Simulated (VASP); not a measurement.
Wanted: the native input for a VASP 6.6.1 run.

| Quantity | Value |
| --- | --- |
| Task | single point |
| Functional | PBE |
| Potentials or basis | VASP PAW PBE potentials, release 64 (Te, Mo_sv) |
| Cutoff | 520 eV |
| k mesh | 12 × 12 × 2 |
| Occupations | gaussian, width 0.05 eV |
| Spin | no spin polarisation |
| Dipole correction | no |
| Further INCAR settings | ALGO = Normal; EDIFF = 1e-06; NBANDS = 20 |

The structure of Te2Mo lies in POSCAR:

```
Te2Mo
1.0
    3.6473661132      0.0000000000      0.0000000000
   -1.8236830566      3.1587117109      0.0000000000
    0.0000000000      0.0000000000     17.9734740398
Te Mo
2 1
Direct
    0.3333333333      0.6666666667      0.8967969900
    0.3333333333      0.6666666667      0.1032030100
    0.0000000000      0.0000000000      0.0000000000
```

The input as run:

INCAR

```
SYSTEM = Te2Mo
PREC = Accurate ; ENCUT = 520
EDIFF = 1E-6 ; ISMEAR = 0
SIGMA = 0.05 ; LREAL = .FALSE.
LASPH = .TRUE. ; NELM = 60
ALGO = Normal ; ISIF = 2
LWAVE = .FALSE. ; LCHARG = .FALSE.
GGA = PE ; NBANDS = 20
```

KPOINTS

```
regular mesh
0
G
  12 12 2
  0 0 0
```

Potentials or basis: VASP PAW PBE potentials, release 64 (Te, Mo_sv).

Run with:

```console
$ cat potpaw_PBE.64/Te/POTCAR potpaw_PBE.64/Mo_sv/POTCAR > POTCAR
$ mpirun -np 1 vasp_std > vasp.out
```

It gave:

* Largest force: 0.933 eV/Å
* Band gap on the k mesh: 0.96 eV

Caveat: there is no dipole correction, which matters where the two faces differ; spin-orbit coupling is left out, which moves the levels of the heavy elements.

It took 3.6 min on 1 thread of Oxide Virtual Turin-like Processor, with other jobs on the host, peak memory 0.37 GiB.
